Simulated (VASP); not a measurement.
# MoS2 in VASP: single point with PBEsol+D3(BJ)

Aim: the single point of MoS2 with PBEsol+D3(BJ).

Everything below comes from runs of VASP 6.6.1. Logs are shortened: lines on timing, memory, paths and dates and some standing lists are left out, and cuts for length are marked.

## Step 1: The cell of the first run

The cell holds a sheet with vacuum, 3 atoms: a = 3.117 Å, b = 3.117 Å, c = 30.040 Å, α = 90.00°, β = 90.00°, γ = 120.00°.

## Step 2: Single point, PBEsol+D3(BJ)

INCAR

```
SYSTEM = MoS2
ALGO = Normal ; DIPOL = 0.5 0.5 0.285
EDIFF = 1E-6 ; ENCUT = 400
GGA = PS ; GGA_COMPAT = .False.
IDIPOL = 3 ; ISIF = 2
ISMEAR = 0 ; IVDW = 12
LASPH = .True. ; LCHARG = .False.
LDIPOL = .True. ; LREAL = .False.
LWAVE = .False. ; NBANDS = 20
NELM = 120 ; NELMDL = -8
PREC = Accurate ; SIGMA = 0.03
```

KPOINTS

```
k-points
0
Gamma
  12 12 1
  0 0 0
```

POSCAR

```
MoS2
1.0
    3.1167674399      0.0000000000      0.0000000000
   -1.5583837200      2.6991997807      0.0000000000
    0.0000000000      0.0000000000     30.0399999981
S Mo
2 1
Direct
    0.6666666667      0.3333333333      0.2328852623
    0.6666666667      0.3333333333      0.3370215286
    0.3333333333      0.6666666667      0.2849533955
```

Potentials or basis: VASP PAW PBE potentials, release 64 (S, Mo_sv).

Launch:

```sh
$ cat potpaw_PBE.64/S/POTCAR potpaw_PBE.64/Mo_sv/POTCAR > POTCAR
$ mpirun -np 1 vasp_std > vasp.out
```

OUTCAR:

```text
SYSTEM = MoS2
   EDIFF = 1E-6
   ENCUT = 400
   GGA = PS
   ISIF = 2
   ISMEAR = 0
   IVDW = 12
   LASPH = .True.
   LREAL = .False.
   NELM = 120
   NELMDL = -8
   PREC = Accurate
 IVDW          = 12

 ion  position               nearest neighbor table
   1  0.667  0.333  0.233-   3 2.38   3 2.38   3 2.38
   2  0.667  0.333  0.337-   3 2.38   3 2.38   3 2.38
   3  0.333  0.667  0.285-   2 2.38   2 2.38   2 2.38   1 2.38   1 2.38   1 2.38

  LATTYP: Found a hexagonal cell.
 ALAT       =     3.1167674399
 C/A-ratio  =     9.6381910352

  Lattice vectors:

 A1 = (   3.1167674399,   0.0000000000,   0.0000000000)
 A2 = (  -1.5583837200,   2.6991997807,   0.0000000000)
 A3 = (   0.0000000000,   0.0000000000,  30.0399999981)

Analysis of symmetry for initial positions (statically):
=====================================================================
 Subroutine PRICEL returns:
 Original cell was already a primitive cell.

 Routine SETGRP: Setting up the symmetry group for a
 hexagonal supercell.

 Subroutine GETGRP returns: Found 12 space group operations
 (whereof  6 operations were pure point group operations)
 out of a pool of 24 trial point group operations.

The static configuration has the point symmetry C_3v.
 The point group associated with its full space group is D_3h.

Analysis of symmetry for dynamics (positions and initial velocities):
=====================================================================
 Subroutine PRICEL returns:
 Original cell was already a primitive cell.

 Routine SETGRP: Setting up the symmetry group for a
 hexagonal supercell.

 Subroutine GETGRP returns: Found 12 space group operations
 (whereof  6 operations were pure point group operations)
 out of a pool of 24 trial point group operations.

The dynamic configuration has the point symmetry C_3v.
 The point group associated with its full space group is D_3h.

 Subroutine INISYM returns: Found 12 space group operations
 (whereof  6 operations are pure point group operations),
 and found     1 'primitive' translations

----------------------------------------------------------------------------------------

                                     Primitive cell

  volume of cell :     252.7199

  direct lattice vectors                    reciprocal lattice vectors
     3.116767440  0.000000000  0.000000000     0.320845241  0.185240086  0.000000000
    -1.558383720  2.699199781  0.000000000     0.000000000  0.370480172  0.000000000
     0.000000000  0.000000000 30.039999998     0.000000000  0.000000000  0.033288948

  length of vectors
     3.116767440  3.116767440 30.039999998     0.370480172  0.370480172  0.033288948

  position of ions in fractional coordinates (direct lattice)
     0.666666667  0.333333333  0.232885262
     0.666666667  0.333333333  0.337021529
     0.333333333  0.666666667  0.284953395

  ion indices of the primitive-cell ions
   primitive index   ion index
                 1           1
                 2           2
                 3           3

----------------------------------------------------------------------------------------

 KPOINTS: k-points

Automatic generation of k-mesh.
 Grid dimensions read from file:
 generate k-points for:   12   12    1

 Generating k-lattice:

  Cartesian coordinates                     Fractional coordinates (reciprocal lattice)
     0.026737103  0.015436674  0.000000000     0.083333333  0.000000000  0.000000000
     0.000000000  0.030873348  0.000000000     0.000000000  0.083333333  0.000000000
     0.000000000  0.000000000  0.033288948     0.000000000  0.000000000  1.000000000

  Length of vectors
     0.030873348  0.030873348  0.033288948

  Shift w.r.t. Gamma in fractional coordinates (k-lattice)
     0.000000000  0.000000000  0.000000000

 Subroutine IBZKPT returns following result:
 ===========================================

 Found     19 irreducible k-points:

 Following reciprocal coordinates:
            Coordinates               Weight
  0.000000  0.000000  0.000000      1.000000
  0.083333  0.000000  0.000000      6.000000
  0.166667  0.000000  0.000000      6.000000
  0.250000  0.000000  0.000000      6.000000
  0.333333  0.000000  0.000000      6.000000
  0.416667  0.000000  0.000000      6.000000
[... 11 lines left out ...]
  0.333333  0.250000  0.000000     12.000000
  0.333333  0.333333  0.000000      2.000000
   k-points           NKPTS =     19   k-points in BZ     NKDIM =     19   number of bands    NBANDS=     20
   number of dos      NEDOS =    301   number of ions     NIONS =      3
   total plane-waves  NPLWV =  78400
   dimension x,y,z NGX =    20 NGY =   20 NGZ =  196
   dimension x,y,z NGXF=    40 NGYF=   40 NGZF=  392
   ions per type =               2   1
   NGX,Y,Z   is equivalent  to a cutoff of  10.67, 10.67, 10.85 a.u.
   NGXF,Y,Z  is equivalent  to a cutoff of  21.34, 21.34, 21.69 a.u.
 SYSTEM =  MoS2
   PREC   = accura    normal or accurate (medium, high low for compatibility)
   ISTART =      0    job   : 0-new  1-cont  2-samecut
   ICHARG =      2    charge: 1-file 2-atom 10-const
   ISPIN  =      1    spin polarized calculation?
   LNONCOLLINEAR =      F non collinear calculations
   LSORBIT =      F    spin-orbit coupling
   LASPH  =      T    aspherical Exc in radial PAW
   ENCUT  =  400.0 eV  29.40 Ry    5.42 a.u.   5.08  5.08 48.99*2*pi/ulx,y,z
   NELM   =    120;   NELMIN=  2; NELMDL= -8     # of ELM steps
   EDIFF  = 0.1E-05   stopping-criterion for ELM
   LREAL  =      F    real-space projection
   EDIFFG = 0.1E-04   stopping-criterion for IOM
   NSW    =      0    number of steps for IOM
   IBRION =     -1    ionic relax: 0-MD 1-quasi-New 2-CG
   NFREE  =      0    steps in history (QN), initial steepest desc. (CG)
   ISIF   =      2    stress and relaxation
   ISYM   =      2    0-nonsym 1-usesym 2-fastsym
   POTIM  = 0.5000    time-step for ionic-motion
   TEBEG  =    0.0;   TEEND  =   0.0 temperature during run
   PSTRESS=    0.0 pullay stress
   NELECT =      26.0000    total number of electrons
   NUPDOWN=      -1.0000    fix difference up-down
   EMIN   =  10.00;   EMAX   =-10.00  energy-range for DOS
   EFERMI =   0.00;   METHOD = LEGACY
   ISMEAR =     0;   SIGMA  =   0.03  broadening in eV -4-tet -1-fermi 0-gaus
   EFERMI_NEDOS =   21; number of points for ismear=-14 and -15
   IALGO  =     38    algorithm
   IMIX   =      4    mixing-type and parameters
     AMIX     =   0.40;   BMIX     =  1.00
     AMIX_MAG =   1.60;   BMIX_MAG =  1.00
  volume/ion in A,a.u.               =      84.24       568.48
  Fermi-wavevector in a.u.,A,eV,Ry     =   0.767101  1.449612  8.006276  0.588445
  Thomas-Fermi vector in A             =   1.867585
   LORBIT       =      0    0 simple, 1 ext, 2 COOP (PROOUT), +10 PAW based schemes
   GGA     = PS    functional components
   LHFCALC =     F    Hartree Fock is set to
   AEXX    =    0.0000 exact exchange contribution
   IVDW    =    12    specifies the selected vdW correction
   LEPSILON=     F    determine dielectric tensor
   LRPA    =     F    only Hartree local field effects (RPA)
 non-spin polarized calculation
 Gauss-broadening in eV      SIGMA  =   0.03
  energy-cutoff  :      400.00
  volume of cell :      252.72
 maximum number of plane-waves:      4627
   NGX = 11   NGY = 11   NGZ = 97

 dipolmoment           0.000000      0.000000     -0.000006 electrons x Angstroem

 number of electron      26.0000002 magnetization

 dipolmoment           0.000000      0.000000      0.000003 electrons x Angstroem

 Free energy of the ion-electron system (eV)
  ---------------------------------------------------
  ext. energy  EPLUGINS =         0.00000000
  ---------------------------------------------------
  free energy    TOTEN  =       -23.41704767 eV

  energy without entropy =      -23.41704767  energy(sigma->0) =      -23.41704767

 E-fermi :  -2.8931     XC(G=0):  -2.6212

 val. band max:       -3.2266772644   @ k =   0.3333   0.3333   0.0000
 cond. band min:      -1.3254894994   @ k =   0.3333   0.3333   0.0000
 fundamental gap:      1.9011877650
 Fermi energy:        -2.8931279932

 k-point     1 :       0.0000    0.0000    0.0000
  band No.  band energies     occupation
      1     -63.9052      2.00000
      2     -38.1389      2.00000
      3     -37.8422      2.00000
      4     -37.8422      2.00000
      5     -17.5328      2.00000
      6     -16.1749      2.00000
[... 12 lines left out ...]
     19       2.3773      0.00000
     20       2.7446      0.00000

 k-point     2 :       0.0833    0.0000    0.0000
  band No.  band energies     occupation
      1     -63.9018      2.00000
      2     -38.1325      2.00000
      3     -37.8744      2.00000
      4     -37.8494      2.00000
      5     -17.4194      2.00000
      6     -16.1278      2.00000
[... 12 lines left out ...]
     19       2.5196      0.00000
     20       2.8950      0.00000

 k-point     3 :       0.1667    0.0000    0.0000
  band No.  band energies     occupation
      1     -63.8927      2.00000
      2     -38.1150      2.00000
      3     -37.9619      2.00000
      4     -37.8693      2.00000
      5     -17.0965      2.00000
      6     -15.9938      2.00000
[... 12 lines left out ...]
     19       2.9361      0.00000
     20       3.3248      0.00000

 k-point     4 :       0.2500    0.0000    0.0000
  band No.  band energies     occupation
      1     -63.8801      2.00000
      2     -38.0909      2.00000
      3     -38.0797      2.00000
      4     -37.8962      2.00000
      5     -16.6157      2.00000
      6     -15.7959      2.00000
[... 314 lines left out ...]
 k-point    18 :       0.3333    0.2500    0.0000
  band No.  band energies     occupation
      1     -63.8503      2.00000
      2     -38.2289      2.00000
      3     -38.0861      2.00000
      4     -38.0339      2.00000
      5     -15.2001      2.00000
      6     -15.1869      2.00000
[... 12 lines left out ...]
     19       5.0970      0.00000
     20       6.1655      0.00000

 k-point    19 :       0.3333    0.3333    0.0000
  band No.  band energies     occupation
      1     -63.8486      2.00000
      2     -38.1935      2.00000
      3     -38.1411      2.00000
      4     -38.0306      2.00000
      5     -15.1381      2.00000
      6     -15.1084      2.00000
[... 12 lines left out ...]
     19       4.3906      0.00000
     20       6.4561      0.00000

------------------------ aborting loop because EDIFF is reached ----------------------------------------

 vacuum level on the upper side and lower side of the slab       (xc-potential included)        -0.007        -0.008

 Edisp (eV)   -0.74972

 E8    (eV) :    -0.4918

  FORCE on cell =-STRESS in cart. coord.  units (eV):
  Direction    XX          YY          ZZ          XY          YZ          ZX
  --------------------------------------------------------------------------------------
  -------------------------------------------------------------------------------------
  Total      -0.08760    -0.08760    -0.10936     0.00000     0.00000     0.00000
  in kB      -0.55535    -0.55535    -0.69330     0.00000     0.00000     0.00000
  external pressure =       -0.60 kB  Pullay stress =        0.00 kB

 VOLUME and BASIS-vectors are now :
 -----------------------------------------------------------------------------
  energy-cutoff  :      400.00
  volume of cell :      252.72
      direct lattice vectors                 reciprocal lattice vectors
     3.116767440  0.000000000  0.000000000     0.320845241  0.185240086  0.000000000
    -1.558383720  2.699199781  0.000000000     0.000000000  0.370480172  0.000000000
     0.000000000  0.000000000 30.039999998     0.000000000  0.000000000  0.033288948

 POSITION                                       TOTAL-FORCE (eV/Angst)
 -----------------------------------------------------------------------------------
      1.55838      0.89973      6.99587         0.000000      0.000000     -0.001932
      1.55838      0.89973     10.12413         0.000000      0.000000      0.001932
     -0.00000      1.79947      8.56000        -0.000000      0.000000     -0.000000
 -----------------------------------------------------------------------------------
    total drift:                                0.000001     -0.000001      0.000047

  FREE ENERGIE OF THE ION-ELECTRON SYSTEM (eV)
  ---------------------------------------------------
  free  energy   TOTEN  =       -24.1667649454 eV

  energy  without entropy=      -24.1667649454  energy(sigma->0) =      -24.16676495

 vacuum level on the upper side and lower side of the slab         2.673         2.673
```

It took 3 min on 1 thread of Intel Xeon 8259CL, shared host; peak memory 0.3 GiB.

Results:

- Free energy: -24.1668 eV
- Band gap on the k mesh: 1.90 eV
- Dispersion energy per atom: -0.250 eV

Levels at points of the mesh, in eV from the valence-band top:
```
           k point  band 11  band 12  band 13  band 14  band 15  band 16
(0.00, 0.00, 0.00)    -1.42    -1.42    -0.17     2.95     2.95     3.21
(0.50, 0.00, 0.00)    -2.01    -0.83    -0.68     2.50     2.98     3.98
```

Caveat: the PAW data sets were made with another functional, which shifts forces and pressure a little.
